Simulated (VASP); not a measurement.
Runs of VASP 6.6.1 on BN. The structure is hexagonal, space group P6_3/mmc (No. 194). The conventional cell has a = 2.498 Å, b = 2.498 Å, c = 6.636 Å, α = 90.00°, β = 90.00°, γ = 120.00°. Within 1.9 Å of N (site symmetry -6m2) lie 3 B at 1.44 Å. Within 1.9 Å of B (site symmetry -6m2) lie 3 N at 1.44 Å. 

```csv
level,share of exact exchange,gap on the mesh (eV),pressure (GPa)
PBE-based screened hybrid with 40 % exact exchange,0.4,6.46,-2.5
PBE-based screened hybrid with 50 % exact exchange,0.5,7.04,(b)
PBE-based screened hybrid with 25 % exact exchange,0.25,(c),0.2
PBE-based screened hybrid with 30 % exact exchange,0.3,5.90,(a)
```

Alike in all rows: task single point; potentials or basis VASP PAW PBE potentials, release 64 (N, B); no spin polarisation; cell as given; k mesh 6 × 6 × 2; cutoff (eV) 520; smearing fermi-dirac 0.05 eV.

Task: Estimate the missing entries.

Result: (a) -0.7; (b) -4.3; (c) 5.62.

Caveats: all runs use coarse meshes; the PAW data sets were made with another functional, which shifts forces and pressure a little.

A k mesh can miss the band edges.

Timing: 4 timed runs behind this (inputs of 4 atoms) needed 3.5 to 3.9 min of wall time each, on one MPI rank of Intel Xeon Platinum 8488C (Sapphire Rapids). Launch command: `mpirun -np 1 vasp_std > vasp.out`. The hosts were shared with other jobs, which can slow a run.
